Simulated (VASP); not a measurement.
A run of VASP 6.6.1 is set up as follows.

INCAR

```
SYSTEM = Be12CO
PREC     = Accurate       ! precision mode
ENCUT    = 520            ! plane-wave cutoff, eV
EDIFF    = 1E-6           ! SCF threshold, eV
ISMEAR   = -1             ! smearing method
SIGMA    = 0.1            ! smearing width, eV
LREAL    = .False.        ! projectors in reciprocal space
LASPH    = .True.         ! aspherical terms in the spheres
NELM     = 120            ! most SCF steps
ALGO     = Normal         ! electronic algorithm
ISIF     = 2              ! what is computed and relaxed
LWAVE    = .False.        ! write WAVECAR
LCHARG   = .True.         ! write CHGCAR
GGA      = PE             ! functional
IVDW     = 12             ! dispersion correction
LELF     = .True.         ! ELF
LVHAR    = .True.       
NBANDS   = 30             ! bands
GGA_COMPAT= .False.      
NELMDL   = -8
```

KPOINTS

```
regular mesh
0
Gamma
  6 6 1
  0 0 0
```

POSCAR

```
Be12CO
1.0
    4.5800000000      0.0000000000      0.0000000000
    2.2900000000      3.9663960000      0.0000000000
    0.0000000000      0.0000000000     14.5884300000
Be C O
12 1 1
Direct
    0.0000000000      0.0000000000      0.0685474722
    0.5000000000      0.0000000000      0.0685474722
    0.0000000000      0.5000000000      0.0685474722
    0.5000000000      0.5000000000      0.0685474722
   -0.1666969401      0.3333550155      0.1898093215
    0.3307378059      0.3384946939      0.1908737952
   -0.1615388220      0.8307745873      0.1908732468
    0.3307400080      0.8307728225      0.1908723557
    0.0007805292     -0.0015981763      0.3134858926
    0.4999664268      0.0000204216      0.3081590685
    0.0007730412      0.5008229133      0.3134878805
    0.4983430338      0.5008292162      0.3134906224
    0.1665496534      0.6667788592      0.4062311709
    0.1665637484      0.6667917172      0.4873624509
```

Potentials or basis: VASP PAW PBE potentials, release 64 (Be, C, O).

Command:

```sh
$ cat potpaw_PBE.64/Be/POTCAR potpaw_PBE.64/C/POTCAR potpaw_PBE.64/O/POTCAR > POTCAR
$ mpirun -np 1 vasp_std > vasp.out
```

Task: What does it give for the largest force?

Result: 0.672 eV/Å.

Task: What does it give for the dispersion energy per atom?

Result: -0.210 eV.

Task: Predict the band gap on the k mesh.

Result: 0.37 eV (least direct gap 0.39 eV).

Forces in eV/Å, atoms in the order of the input:
```
Be   0.000 -0.113 -0.001
Be   0.000  0.000 -0.025
Be   0.097  0.057 -0.001
Be  -0.098  0.056 -0.001
Be   0.000  0.000  0.005
Be   0.000 -0.001 -0.001
Be  -0.001  0.001 -0.001
Be   0.001  0.001 -0.001
Be   0.000  0.007  0.002
Be   0.000  0.000  0.007
Be  -0.005 -0.003  0.003
Be   0.006 -0.003  0.003
C    0.000  0.000 -0.661
O    0.000  0.000  0.672
```

Caveat: there is no dipole correction, which matters where the two faces differ.

The PBE+D3(BJ) single point behind this (14 atoms in its input) took 3.9 min on one MPI rank of Intel Xeon (Emerald Rapids). The host was shared with other jobs.
